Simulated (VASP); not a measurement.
# NaAl2O3 (P-4m2) in VASP: single point with PBE

Aim: the single point of NaAl2O3 with PBE.

Everything below comes from runs of VASP 6.6.1. Logs are shortened: lines on timing, memory, paths and dates and some standing lists are left out, and cuts for length are marked.

### 1 The cell of the first run

The structure is tetragonal, space group P-4m2 (No. 115). The conventional cell has a = 3.053 Å, b = 3.053 Å, c = 6.819 Å, α = 90.00°, β = 90.00°, γ = 90.00°. Within 2.9 Å of Na (site symmetry -4m2) lie 4 O at 2.16 Å and 4 Al at 2.74 Å. Al (site symmetry 2mm) has 5 O at 1.91 to 2.19 Å within 2.5 Å. O (site symmetry 2mm) has 5 Al at 1.91 to 2.19 Å within 2.5 Å. Within 2.9 Å of O (site symmetry -4m2) lie 4 Na at 2.16 Å and 4 Al at 2.74 Å.

The cell was generated, and may not be a known phase.

### 2 Single point, PBE

INCAR reads:

```
PREC = Accurate ; ENCUT = 600
EDIFF = 1E-6 ; ISMEAR = 0
SIGMA = 0.2 ; LREAL = F
LASPH = T ; NELM = 120
ALGO = Normal ; ISIF = 2
LWAVE = F ; LCHARG = T
GGA = PE ; LELF = T
LVHAR = T ; NBANDS = 24
GGA_COMPAT = F
```

KPOINTS reads:

```
regular mesh
0
Gamma
  5 5 3
```

POSCAR reads:

```
NaAl2O3
1.0
    3.0527653545      0.0000000000      0.0000000000
    0.0000000000      3.0527653545      0.0000000000
    0.0000000000      0.0000000000      6.8188262699
Na Al O
1 2 3
Direct
    0.0000000000      0.0000000000      0.0000000000
    0.0000000000      0.5000000000      0.6666304141
    0.5000000000      0.0000000000      0.3333695859
    0.0000000000      0.5000000000      0.3862658049
    0.5000000000      0.0000000000      0.6137341951
    0.5000000000      0.5000000000      0.0000000000
```

Potentials or basis: VASP PAW PBE potentials, release 64 (Na_pv, Al, O).

Run with:

```console
$ cat potpaw_PBE.64/Na_pv/POTCAR potpaw_PBE.64/Al/POTCAR potpaw_PBE.64/O/POTCAR > POTCAR
$ mpirun -np 1 vasp_std > vasp.out
```

OUTCAR:

```text
PREC = Accurate
   ENCUT = 600
   EDIFF = 1E-6
   ISMEAR = 0
   LREAL = F
   LASPH = T
   NELM = 120
   ISIF = 2
   GGA = PE

 ion  position               nearest neighbor table
   1  0.000  0.000  0.000-   6 2.16   6 2.16   6 2.16   6 2.16   3 2.74   3 2.74   2 2.74   2 2.74

   2  0.000  0.500  0.667-   4 1.91   5 2.19   5 2.19   5 2.19   5 2.19   1 2.74   1 2.74   3 3.13
                             3 3.13   3 3.13   3 3.13
   3  0.500  0.000  0.333-   5 1.91   4 2.19   4 2.19   4 2.19   4 2.19   1 2.74   1 2.74   2 3.13
                             2 3.13   2 3.13   2 3.13
   4  0.000  0.500  0.386-   2 1.91   3 2.19   3 2.19   3 2.19   3 2.19
   5  0.500  0.000  0.614-   3 1.91   2 2.19   2 2.19   2 2.19   2 2.19
   6  0.500  0.500  0.000-   1 2.16   1 2.16   1 2.16   1 2.16

  LATTYP: Found a simple tetragonal cell.
 ALAT       =     3.0527653545
 C/A-ratio  =     2.2336555477

  Lattice vectors:

 A1 = (   3.0527653545,   0.0000000000,   0.0000000000)
 A2 = (   0.0000000000,   3.0527653545,   0.0000000000)
 A3 = (   0.0000000000,   0.0000000000,   6.8188262699)

Analysis of symmetry for initial positions (statically):
=====================================================================
 Subroutine PRICEL returns:
 Original cell was already a primitive cell.

 Routine SETGRP: Setting up the symmetry group for a
 simple tetragonal supercell.

 Subroutine GETGRP returns: Found  8 space group operations
 (whereof  8 operations were pure point group operations)
 out of a pool of 16 trial point group operations.

The static configuration has the point symmetry D_2d.

Analysis of symmetry for dynamics (positions and initial velocities):
=====================================================================
 Subroutine PRICEL returns:
 Original cell was already a primitive cell.

 Routine SETGRP: Setting up the symmetry group for a
 simple tetragonal supercell.

 Subroutine GETGRP returns: Found  8 space group operations
 (whereof  8 operations were pure point group operations)
 out of a pool of 16 trial point group operations.

The dynamic configuration has the point symmetry D_2d.

 Subroutine INISYM returns: Found  8 space group operations
 (whereof  8 operations are pure point group operations),
 and found     1 'primitive' translations

----------------------------------------------------------------------------------------

                                     Primitive cell

  volume of cell :      63.5472

  direct lattice vectors                    reciprocal lattice vectors
     3.052765354  0.000000000  0.000000000     0.327571852  0.000000000  0.000000000
     0.000000000  3.052765354  0.000000000     0.000000000  0.327571852  0.000000000
     0.000000000  0.000000000  6.818826270     0.000000000  0.000000000  0.146652805

  length of vectors
     3.052765354  3.052765354  6.818826270     0.327571852  0.327571852  0.146652805

  position of ions in fractional coordinates (direct lattice)
     0.000000000  0.000000000  0.000000000
     0.000000000  0.500000000  0.666630414
     0.500000000  0.000000000  0.333369586
     0.000000000  0.500000000  0.386265805
     0.500000000  0.000000000  0.613734195
     0.500000000  0.500000000  0.000000000

  ion indices of the primitive-cell ions
   primitive index   ion index
                 1           1
                 2           2
                 3           3
                 4           4
                 5           5
                 6           6

----------------------------------------------------------------------------------------

 KPOINTS: regular mesh

Automatic generation of k-mesh.
 Grid dimensions read from file:
 generate k-points for:    5    5    3

 Generating k-lattice:

  Cartesian coordinates                     Fractional coordinates (reciprocal lattice)
     0.065514370  0.000000000  0.000000000     0.200000000  0.000000000  0.000000000
     0.000000000  0.065514370  0.000000000     0.000000000  0.200000000  0.000000000
     0.000000000  0.000000000  0.048884268     0.000000000  0.000000000  0.333333333

  Length of vectors
     0.065514370  0.065514370  0.048884268

  Shift w.r.t. Gamma in fractional coordinates (k-lattice)
     0.000000000  0.000000000  0.000000000

 Subroutine IBZKPT returns following result:
 ===========================================

 Found     12 irreducible k-points:

 Following reciprocal coordinates:
            Coordinates               Weight
  0.000000  0.000000  0.000000      1.000000
  0.200000  0.000000  0.000000      4.000000
  0.400000  0.000000  0.000000      4.000000
  0.200000  0.200000  0.000000      4.000000
  0.400000  0.200000  0.000000      8.000000
  0.400000  0.400000  0.000000      4.000000
  0.000000  0.000000  0.333333      2.000000
  0.200000  0.000000  0.333333      8.000000
  0.400000  0.000000  0.333333      8.000000
  0.200000  0.200000  0.333333      8.000000
  0.400000  0.200000  0.333333     16.000000
  0.400000  0.400000  0.333333      8.000000
   k-points           NKPTS =     12   k-points in BZ     NKDIM =     12   number of bands    NBANDS=     24
   number of dos      NEDOS =    301   number of ions     NIONS =      6
   total plane-waves  NPLWV =  31104
   dimension x,y,z NGX =    24 NGY =   24 NGZ =   54
   dimension x,y,z NGXF=    48 NGYF=   48 NGZF=  108
   ions per type =               1   2   3
   NGX,Y,Z   is equivalent  to a cutoff of  13.07, 13.07, 13.17 a.u.
   NGXF,Y,Z  is equivalent  to a cutoff of  26.14, 26.14, 26.33 a.u.
 SYSTEM =  unknown system
   PREC   = accura    normal or accurate (medium, high low for compatibility)
   ISTART =      0    job   : 0-new  1-cont  2-samecut
   ICHARG =      2    charge: 1-file 2-atom 10-const
   ISPIN  =      1    spin polarized calculation?
   LNONCOLLINEAR =      F non collinear calculations
   LSORBIT =      F    spin-orbit coupling
   LASPH  =      T    aspherical Exc in radial PAW
   ENCUT  =  600.0 eV  44.10 Ry    6.64 a.u.   6.10  6.10 13.62*2*pi/ulx,y,z
   NELM   =    120;   NELMIN=  2; NELMDL= -5     # of ELM steps
   EDIFF  = 0.1E-05   stopping-criterion for ELM
   LREAL  =      F    real-space projection
   EDIFFG = 0.1E-04   stopping-criterion for IOM
   NSW    =      0    number of steps for IOM
   IBRION =     -1    ionic relax: 0-MD 1-quasi-New 2-CG
   NFREE  =      0    steps in history (QN), initial steepest desc. (CG)
   ISIF   =      2    stress and relaxation
   ISYM   =      2    0-nonsym 1-usesym 2-fastsym
   POTIM  = 0.5000    time-step for ionic-motion
   TEBEG  =    0.0;   TEEND  =   0.0 temperature during run
   PSTRESS=    0.0 pullay stress
   NELECT =      31.0000    total number of electrons
   NUPDOWN=      -1.0000    fix difference up-down
   EMIN   =  10.00;   EMAX   =-10.00  energy-range for DOS
   EFERMI =   0.00;   METHOD = LEGACY
   ISMEAR =     0;   SIGMA  =   0.20  broadening in eV -4-tet -1-fermi 0-gaus
   EFERMI_NEDOS =   21; number of points for ismear=-14 and -15
   IALGO  =     38    algorithm
   IMIX   =      4    mixing-type and parameters
     AMIX     =   0.40;   BMIX     =  1.00
     AMIX_MAG =   1.60;   BMIX_MAG =  1.00
  volume/ion in A,a.u.               =      10.59        71.47
  Fermi-wavevector in a.u.,A,eV,Ry     =   1.288734  2.435354 22.597031  1.660835
  Thomas-Fermi vector in A             =   2.420670
   LORBIT       =      0    0 simple, 1 ext, 2 COOP (PROOUT), +10 PAW based schemes
   GGA     = PE    functional components
   LHFCALC =     F    Hartree Fock is set to
   AEXX    =    0.0000 exact exchange contribution
   IVDW    =     0    specifies the selected vdW correction
   LEPSILON=     F    determine dielectric tensor
   LRPA    =     F    only Hartree local field effects (RPA)
 non-spin polarized calculation
 Gauss-broadening in eV      SIGMA  =   0.20
  energy-cutoff  :      600.00
  volume of cell :       63.55
 maximum number of plane-waves:      2134
   NGX = 13   NGY = 13   NGZ = 27

 number of electron      31.0000003 magnetization

 Free energy of the ion-electron system (eV)
  ---------------------------------------------------
  ext. energy  EPLUGINS =         0.00000000
  ---------------------------------------------------
  free energy    TOTEN  =       -31.96026448 eV

  energy without entropy =      -31.92292765  energy(sigma->0) =      -31.94159606

 E-fermi :   7.7715     XC(G=0): -10.8363

 val. band max:        7.7171742587   @ k =   0.4000   0.0000   0.3333
 cond. band min:       7.9010781779   @ k =   0.2000   0.0000   0.3333
 fundamental gap:      0.1839039193
 Fermi energy:         7.7714685367

 k-point     1 :       0.0000    0.0000    0.0000
  band No.  band energies     occupation
      1     -15.4840      2.00000
      2     -15.0722      2.00000
      3     -15.0722      2.00000
      4     -15.0331      2.00000
      5     -13.0467      2.00000
      6      -9.9585      2.00000
[... 16 lines left out ...]
     23      16.2015      0.00000
     24      17.6158      0.00000

 k-point     2 :       0.2000    0.0000    0.0000
  band No.  band energies     occupation
      1     -15.4723      2.00000
      2     -15.1984      2.00000
      3     -15.0613      2.00000
      4     -14.7398      2.00000
      5     -13.0733      2.00000
      6      -9.7243      2.00000
[... 16 lines left out ...]
     23      16.0412      0.00000
     24      16.9752      0.00000

 k-point     3 :       0.4000    0.0000    0.0000
  band No.  band energies     occupation
      1     -15.4536      2.00000
      2     -15.3798      2.00000
      3     -15.0435      2.00000
      4     -14.0311      2.00000
      5     -13.3494      2.00000
      6      -9.3427      2.00000
[... 16 lines left out ...]
     23      15.5275      0.00000
     24      15.7828      0.00000

 k-point     4 :       0.2000    0.2000    0.0000
  band No.  band energies     occupation
      1     -15.4616      2.00000
      2     -15.2053      2.00000
      3     -15.1246      2.00000
      4     -14.4763      2.00000
      5     -13.0780      2.00000
      6      -9.5839      2.00000
[... 16 lines left out ...]
     23      14.5718      0.00000
     24      16.0657      0.00000

 k-point     5 :       0.4000    0.2000    0.0000
  band No.  band energies     occupation
      1     -15.4446      2.00000
      2     -15.3242      2.00000
      3     -15.1113      2.00000
      4     -13.8446      2.00000
      5     -13.2744      2.00000
      6      -9.3572      2.00000
[... 16 lines left out ...]
     23      15.2708      0.00000
     24      15.6281      0.00000

 k-point     6 :       0.4000    0.4000    0.0000
  band No.  band energies     occupation
      1     -15.4303      2.00000
      2     -15.2395      2.00000
      3     -15.2109      2.00000
      4     -13.4489      2.00000
      5     -13.2175      2.00000
      6      -9.3856      2.00000
[... 16 lines left out ...]
     23      14.9296      0.00000
     24      15.6613      0.00000

 k-point     7 :       0.0000    0.0000    0.3333
  band No.  band energies     occupation
      1     -15.5099      2.00000
      2     -15.0722      2.00000
      3     -15.0722      2.00000
      4     -14.9930      2.00000
      5     -13.0693      2.00000
      6      -9.9479      2.00000
[... 16 lines left out ...]
     23      16.4636      0.00000
     24      17.2376      0.00000

 k-point     8 :       0.2000    0.0000    0.3333
  band No.  band energies     occupation
      1     -15.4841      2.00000
      2     -15.1960      2.00000
      3     -15.0613      2.00000
      4     -14.7201      2.00000
      5     -13.0877      2.00000
      6      -9.7207      2.00000
[... 16 lines left out ...]
     23      15.8253      0.00000
     24      16.7703      0.00000

 k-point     9 :       0.4000    0.0000    0.3333
  band No.  band energies     occupation
      1     -15.4556      2.00000
      2     -15.3790      2.00000
      3     -15.0434      2.00000
      4     -14.0261      2.00000
      5     -13.3525      2.00000
      6      -9.3472      2.00000
[... 16 lines left out ...]
     23      15.5196      0.00000
     24      16.0589      0.00000

 k-point    10 :       0.2000    0.2000    0.3333
  band No.  band energies     occupation
      1     -15.4677      2.00000
      2     -15.2035      2.00000
      3     -15.1247      2.00000
      4     -14.4643      2.00000
      5     -13.0877      2.00000
      6      -9.5835      2.00000
[... 16 lines left out ...]
     23      14.8987      0.00000
     24      16.3477      0.00000

 k-point    11 :       0.4000    0.2000    0.3333
  band No.  band energies     occupation
      1     -15.4458      2.00000
      2     -15.3236      2.00000
      3     -15.1112      2.00000
      4     -13.8412      2.00000
      5     -13.2768      2.00000
      6      -9.3602      2.00000
[... 16 lines left out ...]
     23      15.3340      0.00000
     24      15.8986      0.00000

 k-point    12 :       0.4000    0.4000    0.3333
  band No.  band energies     occupation
      1     -15.4305      2.00000
      2     -15.2392      2.00000
      3     -15.2108      2.00000
      4     -13.4480      2.00000
      5     -13.2185      2.00000
      6      -9.3859      2.00000
[... 16 lines left out ...]
     23      15.2168      0.00000
     24      15.7593      0.00000

------------------------ aborting loop because EDIFF is reached ----------------------------------------

  FORCE on cell =-STRESS in cart. coord.  units (eV):
  Direction    XX          YY          ZZ          XY          YZ          ZX
  --------------------------------------------------------------------------------------
  -------------------------------------------------------------------------------------
  Total       -0.1608648     -0.1608648     -0.1530880      0.0000000      0.0000000      0.0000000
  in kB       -4.0557871     -4.0557871     -3.8597154      0.0000000      0.0000000      0.0000000
  external PRESSURE =      -3.9904299 kB  Pullay stress =       0.0000000 kB

 VOLUME and BASIS-vectors are now :
 -----------------------------------------------------------------------------
  energy-cutoff  :      600.00
  volume of cell :       63.55
      direct lattice vectors                 reciprocal lattice vectors
     3.052765354  0.000000000  0.000000000     0.327571852  0.000000000  0.000000000
     0.000000000  3.052765354  0.000000000     0.000000000  0.327571852  0.000000000
     0.000000000  0.000000000  6.818826270     0.000000000  0.000000000  0.146652805

 POSITION                                       TOTAL-FORCE (eV/Angst)
 -----------------------------------------------------------------------------------
      0.00000      0.00000      0.00000         0.000000     -0.000000      0.000000
      0.00000      1.52638      4.54564         0.000000     -0.000000     -0.000446
      1.52638      0.00000      2.27319         0.000000     -0.000000      0.000446
      0.00000      1.52638      2.63388         0.000000     -0.000000     -0.004882
      1.52638      0.00000      4.18495        -0.000000     -0.000000      0.004882
      1.52638      1.52638      0.00000         0.000000      0.000000      0.000000
 -----------------------------------------------------------------------------------
    total drift:                                0.000000     -0.000000     -0.000000

  FREE ENERGIE OF THE ION-ELECTRON SYSTEM (eV)
  ---------------------------------------------------
  free  energy   TOTEN  =       -31.9602644783 eV

  energy  without entropy=      -31.9229276497  energy(sigma->0) =      -31.94159606
```

Run time: 17 s. Hardware: 1 thread of Intel Xeon (Emerald Rapids), shared host; peak memory 0.18 GiB.

Results:

| Item | Value |
| --- | --- |
| Free energy | -31.9603 eV |
| Pressure | -0.4 GPa |
| Largest force | 0.005 eV/Å |
| Band gap on the k mesh | zero (an odd number of electrons rules out a gap without spin polarisation) |

Forces in eV/Å, atoms in the order of the input:
```
Na   0.000  0.000  0.000
Al   0.000  0.000  0.000
Al   0.000  0.000  0.000
O    0.000  0.000 -0.005
O    0.000  0.000  0.005
O    0.000  0.000  0.000
```

Caveat: the k points lie up to 0.41 Å⁻¹ apart, too coarse for converged energies and pressures of a metal; an odd number of electrons without spin polarisation forces a metal; a magnetic or distorted state may lie lower.

The gap in the log of VASP goes by the Fermi energy; the results here count the filled bands.